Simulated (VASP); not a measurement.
# RbZn (CsCl type) (Pm-3m) in VASP: electric field gradients with r2SCAN

Aim: the electric field gradients of RbZn (CsCl type) with r2SCAN.

Everything below comes from runs of VASP 6.6.1. Logs are shortened: lines on timing, memory, paths and dates and some standing lists are left out, and cuts for length are marked.

**1. The cell of the first run**

The structure is cubic, space group Pm-3m (No. 221). Conventional cell: a = 4.355 Å, b = 4.355 Å, c = 4.355 Å, α = 90.00°, β = 90.00°, γ = 90.00°. Rb (site symmetry m-3m) has 8 Zn at 3.77 Å and 6 Rb at 4.36 Å within 5.0 Å. Zn (site symmetry m-3m) has 8 Rb at 3.77 Å and 6 Zn at 4.36 Å within 5.0 Å.

**2. Electric field gradients, r2SCAN**

Contents of POSCAR:

```
RbZn
1.0
    4.3550941077      0.0000000000      0.0000000000
    0.0000000000      4.3550941077      0.0000000000
    0.0000000000      0.0000000000      4.3550941077
Rb Zn
1 1
Direct
    0.0000000000      0.0000000000      0.0000000000
    0.5000000000      0.5000000000      0.5000000000
```

Contents of INCAR.step1:

```
SYSTEM = RbZn
PREC = Accurate
ENCUT = 440
ISMEAR = -5
SIGMA = 0.1
LREAL = .False.
LASPH = .True.
NELM = 120
NBANDS = 18
GGA = PE
ALGO = Normal
EDIFF = 1E-5
LWAVE = .True.
LCHARG = .False.
GGA_COMPAT = .False.
```

Contents of INCAR.step2:

```
SYSTEM = RbZn
PREC = Accurate
ENCUT = 440
EDIFF = 1E-8
ISMEAR = -5
SIGMA = 0.1
LREAL = .False.
LASPH = .True.
NELM = 120
ALGO = Normal
ISIF = 2
LWAVE = .False.
LCHARG = .False.
METAGGA = R2SCAN
LMIXTAU = .True.
LEFG = .True.
NBANDS = 18
ISTART = 1
GGA_COMPAT = .False.
```

Contents of KPOINTS:

```
Automatic mesh
0
Gamma
  9 9 9
  0 0 0
```

Potentials or basis: VASP PAW PBE potentials, release 64 (Rb_sv, Zn).

Run with:

```console
$ cat potpaw_PBE.64/Rb_sv/POTCAR potpaw_PBE.64/Zn/POTCAR > POTCAR
$ cp INCAR.step1 INCAR
$ mpirun -np 1 vasp_std > vasp.out
$ cp INCAR.step2 INCAR
$ mpirun -np 1 vasp_std > vasp.out
```

OUTCAR:

```text
SYSTEM = RbZn
   PREC = Accurate
   ENCUT = 440
   EDIFF = 1E-8
   ISMEAR = -5
   LREAL = .False.
   LASPH = .True.
   NELM = 120
   ISIF = 2
   METAGGA = R2SCAN
   ISTART = 1

 ion  position               nearest neighbor table
   1  0.000  0.000  0.000-   2 3.77   2 3.77   2 3.77   2 3.77   2 3.77   2 3.77   2 3.77   2 3.77

   2  0.500  0.500  0.500-   1 3.77   1 3.77   1 3.77   1 3.77   1 3.77   1 3.77   1 3.77   1 3.77

  LATTYP: Found a simple cubic cell.
 ALAT       =     4.3550941077

  Lattice vectors:

 A1 = (   4.3550941077,   0.0000000000,   0.0000000000)
 A2 = (   0.0000000000,   4.3550941077,   0.0000000000)
 A3 = (   0.0000000000,   0.0000000000,   4.3550941077)

Analysis of symmetry for initial positions (statically):
=====================================================================
 Subroutine PRICEL returns:
 Original cell was already a primitive cell.

 Routine SETGRP: Setting up the symmetry group for a
 simple cubic supercell.

 Subroutine GETGRP returns: Found 48 space group operations
 (whereof 48 operations were pure point group operations)
 out of a pool of 48 trial point group operations.

The static configuration has the point symmetry O_h .

Analysis of symmetry for dynamics (positions and initial velocities):
=====================================================================
 Subroutine PRICEL returns:
 Original cell was already a primitive cell.

 Routine SETGRP: Setting up the symmetry group for a
 simple cubic supercell.

 Subroutine GETGRP returns: Found 48 space group operations
 (whereof 48 operations were pure point group operations)
 out of a pool of 48 trial point group operations.

The dynamic configuration has the point symmetry O_h .

 Subroutine INISYM returns: Found 48 space group operations
 (whereof 48 operations are pure point group operations),
 and found     1 'primitive' translations

----------------------------------------------------------------------------------------

                                     Primitive cell

  volume of cell :      82.6024

  direct lattice vectors                    reciprocal lattice vectors
     4.355094108  0.000000000  0.000000000     0.229616163  0.000000000  0.000000000
     0.000000000  4.355094108  0.000000000     0.000000000  0.229616163  0.000000000
     0.000000000  0.000000000  4.355094108     0.000000000  0.000000000  0.229616163

  length of vectors
     4.355094108  4.355094108  4.355094108     0.229616163  0.229616163  0.229616163

  position of ions in fractional coordinates (direct lattice)
     0.000000000  0.000000000  0.000000000
     0.500000000  0.500000000  0.500000000

  ion indices of the primitive-cell ions
   primitive index   ion index
                 1           1
                 2           2

----------------------------------------------------------------------------------------

 KPOINTS: Automatic mesh

Automatic generation of k-mesh.
 Grid dimensions read from file:
 generate k-points for:    9    9    9

 Generating k-lattice:

  Cartesian coordinates                     Fractional coordinates (reciprocal lattice)
     0.025512907  0.000000000  0.000000000     0.111111111  0.000000000  0.000000000
     0.000000000  0.025512907  0.000000000     0.000000000  0.111111111  0.000000000
     0.000000000  0.000000000  0.025512907     0.000000000  0.000000000  0.111111111

  Length of vectors
     0.025512907  0.025512907  0.025512907

  Shift w.r.t. Gamma in fractional coordinates (k-lattice)
     0.000000000  0.000000000  0.000000000

 TETIRR: Found    353 inequivalent tetrahedra from     4374

 Subroutine IBZKPT returns following result:
 ===========================================

 Found     35 irreducible k-points:

 Following reciprocal coordinates:
            Coordinates               Weight
  0.000000  0.000000  0.000000      1.000000
  0.111111  0.000000  0.000000      6.000000
  0.222222  0.000000  0.000000      6.000000
  0.333333  0.000000  0.000000      6.000000
  0.444444  0.000000  0.000000      6.000000
  0.111111  0.111111  0.000000     12.000000
[... 16 lines left out ...]
  0.333333  0.333333  0.111111     24.000000
  0.444444  0.333333  0.111111     48.000000
 [... further k-points ...]
   k-points           NKPTS =     35   k-points in BZ     NKDIM =     35   number of bands    NBANDS=     18
   number of dos      NEDOS =    301   number of ions     NIONS =      2
   total plane-waves  NPLWV =  27000
   dimension x,y,z NGX =    30 NGY =   30 NGZ =   30
   dimension x,y,z NGXF=    60 NGYF=   60 NGZF=   60
   ions per type =               1   1
   NGX,Y,Z   is equivalent  to a cutoff of  11.45, 11.45, 11.45 a.u.
   NGXF,Y,Z  is equivalent  to a cutoff of  22.90, 22.90, 22.90 a.u.
 SYSTEM =  RbZn
   PREC   = accura    normal or accurate (medium, high low for compatibility)
   ISTART =      1    job   : 0-new  1-cont  2-samecut
   ICHARG =      0    charge: 1-file 2-atom 10-const
   ISPIN  =      1    spin polarized calculation?
   LNONCOLLINEAR =      F non collinear calculations
   LSORBIT =      F    spin-orbit coupling
   LASPH  =      T    aspherical Exc in radial PAW
   ENCUT  =  440.0 eV  32.34 Ry    5.69 a.u.   7.45  7.45  7.45*2*pi/ulx,y,z
   NELM   =    120;   NELMIN=  2; NELMDL=  0     # of ELM steps
   EDIFF  = 0.1E-07   stopping-criterion for ELM
   LREAL  =      F    real-space projection
   EDIFFG = 0.1E-06   stopping-criterion for IOM
   NSW    =      0    number of steps for IOM
   IBRION =     -1    ionic relax: 0-MD 1-quasi-New 2-CG
   NFREE  =      0    steps in history (QN), initial steepest desc. (CG)
   ISIF   =      2    stress and relaxation
   ISYM   =      2    0-nonsym 1-usesym 2-fastsym
   POTIM  = 0.5000    time-step for ionic-motion
   TEBEG  =    0.0;   TEEND  =   0.0 temperature during run
   PSTRESS=    0.0 pullay stress
   NELECT =      21.0000    total number of electrons
   NUPDOWN=      -1.0000    fix difference up-down
   EMIN   =  10.00;   EMAX   =-10.00  energy-range for DOS
   EFERMI =   0.00;   METHOD = LEGACY
   ISMEAR =    -5;   SIGMA  =   0.10  broadening in eV -4-tet -1-fermi 0-gaus
   EFERMI_NEDOS =   21; number of points for ismear=-14 and -15
   IALGO  =     38    algorithm
   IMIX   =      4    mixing-type and parameters
     AMIX     =   0.40;   BMIX     =  1.00
     AMIX_MAG =   1.60;   BMIX_MAG =  1.00
  volume/ion in A,a.u.               =      41.30       278.71
  Fermi-wavevector in a.u.,A,eV,Ry     =   1.037091  1.959819 14.633864  1.075559
  Thomas-Fermi vector in A             =   2.171513
   LORBIT       =      0    0 simple, 1 ext, 2 COOP (PROOUT), +10 PAW based schemes
   METAGGA = R2SCAN    functional components
   LHFCALC =     F    Hartree Fock is set to
   AEXX    =    0.0000 exact exchange contribution
   IVDW    =     0    specifies the selected vdW correction
   LEPSILON=     F    determine dielectric tensor
   LRPA    =     F    only Hartree local field effects (RPA)
 non-spin polarized calculation
 Fermi weights with tetrahedron method with Bloechl corrections
  energy-cutoff  :      440.00
  volume of cell :       82.60
 maximum number of plane-waves:      1755
 NGX is ok and might be reduce to    30

 number of electron      21.0000031 magnetization

 Free energy of the ion-electron system (eV)
  ---------------------------------------------------
  ext. energy  EPLUGINS =         0.00000000
  ---------------------------------------------------
  free energy    TOTEN  =       -22.16617026 eV

  energy without entropy =      -22.16617026  energy(sigma->0) =      -22.16617026

 E-fermi :   0.8911     XC(G=0):  -7.8115

 val. band max:        0.9469533177   @ k =   0.3333   0.3333   0.0000
 cond. band min:       0.8757722933   @ k =   0.4444   0.4444   0.4444
 fundamental gap:     -0.0711810244
 Fermi energy:         0.8911154584

 k-point     1 :       0.0000    0.0000    0.0000
  band No.  band energies     occupation
      1     -28.5237      2.00000
      2     -12.0093      2.00000
      3     -12.0093      2.00000
      4     -12.0093      2.00000
      5      -6.8609      2.00000
      6      -6.8609      2.00000
[... 10 lines left out ...]
     17       7.9499      0.00000
     18       7.9499      0.00000
[... 463 lines left out ...]
 k-point    24 :       0.4444    0.3333    0.1111
  band No.  band energies     occupation
      1     -28.5053      2.00000
      2     -12.2008      2.00000
      3     -12.1451      2.00000
      4     -11.9970      2.00000
      5      -6.8465      2.00000
      6      -6.8369      2.00000
[... 10 lines left out ...]
     17       7.9281      0.00000
     18       8.4559      0.00000

 [... further k-points ...]

------------------------ aborting loop because EDIFF is reached ----------------------------------------

  FORCE on cell =-STRESS in cart. coord.  units (eV):
  Direction    XX          YY          ZZ          XY          YZ          ZX
  --------------------------------------------------------------------------------------
  -------------------------------------------------------------------------------------
  Total       -0.0129206     -0.0129206     -0.0129206     -0.0000000      0.0000000      0.0000000
  in kB       -0.2506106     -0.2506106     -0.2506106     -0.0000000      0.0000000      0.0000000
  external PRESSURE =      -0.2506106 kB  Pullay stress =       0.0000000 kB

 VOLUME and BASIS-vectors are now :
 -----------------------------------------------------------------------------
  energy-cutoff  :      440.00
  volume of cell :       82.60
      direct lattice vectors                 reciprocal lattice vectors
     4.355094108  0.000000000  0.000000000     0.229616163  0.000000000  0.000000000
     0.000000000  4.355094108  0.000000000     0.000000000  0.229616163  0.000000000
     0.000000000  0.000000000  4.355094108     0.000000000  0.000000000  0.229616163

 POSITION                                       TOTAL-FORCE (eV/Angst)
 -----------------------------------------------------------------------------------
      0.00000      0.00000      0.00000         0.000000      0.000000      0.000000
      2.17755      2.17755      2.17755         0.000000      0.000000      0.000000
 -----------------------------------------------------------------------------------
    total drift:                                0.000000      0.000000      0.000000

  FREE ENERGIE OF THE ION-ELECTRON SYSTEM (eV)
  ---------------------------------------------------
  free  energy   TOTEN  =       -22.1661702590 eV

  energy  without entropy=      -22.1661702590  energy(sigma->0) =      -22.16617026

 Electric field gradients (V/A^2)
---------------------------------------------------------------------
 ion       V_xx      V_yy      V_zz      V_xy      V_xz      V_yz
---------------------------------------------------------------------
   1       0.000     0.000     0.000     0.000    -0.000     0.000
   2       0.000     0.000     0.000    -0.000    -0.000    -0.000
---------------------------------------------------------------------

 Electric field gradients after diagonalization (V/A^2)
 (convention: |V_zz| > |V_xx| > |V_yy|)
----------------------------------------------------------------------
 ion       V_xx      V_yy      V_zz     asymmetry (V_yy - V_xx)/ V_zz
----------------------------------------------------------------------
   1       0.000     0.000     0.000      -0.139
   2       0.000     0.000     0.000      -0.085
----------------------------------------------------------------------

           NMR quadrupolar parameters

 Cq : quadrupolar parameter    Cq=e*Q*V_zz/h
 eta: asymmetry parameters     (V_yy - V_xx)/ V_zz
 Q  : nuclear electric quadrupole moment in mb (millibarn)
----------------------------------------------------------------------
 ion       Cq(MHz)       eta       Q (mb)
----------------------------------------------------------------------
   1       0.000      -0.139       1.000
   2       0.000      -0.085       1.000
----------------------------------------------------------------------
```

Wall time 4.7 min (1 thread of Intel Xeon 8481C, shared host); peak memory 0.19 GiB.

What came out:

| Quantity | Value |
| --- | --- |
| Free energy | -22.1662 eV |
| Pressure | 0.0 GPa |
| Band gap on the k mesh | zero (an odd number of electrons rules out a gap without spin polarisation) |
| Largest electric field gradient by atom | under 0.05 V/Å² on every atom |

Caveat: the PAW data sets were made with another functional, which shifts forces and pressure a little; tetrahedron occupations give inexact forces and stress in metals.

The gap in the log of VASP goes by the Fermi energy; the results here count the filled bands.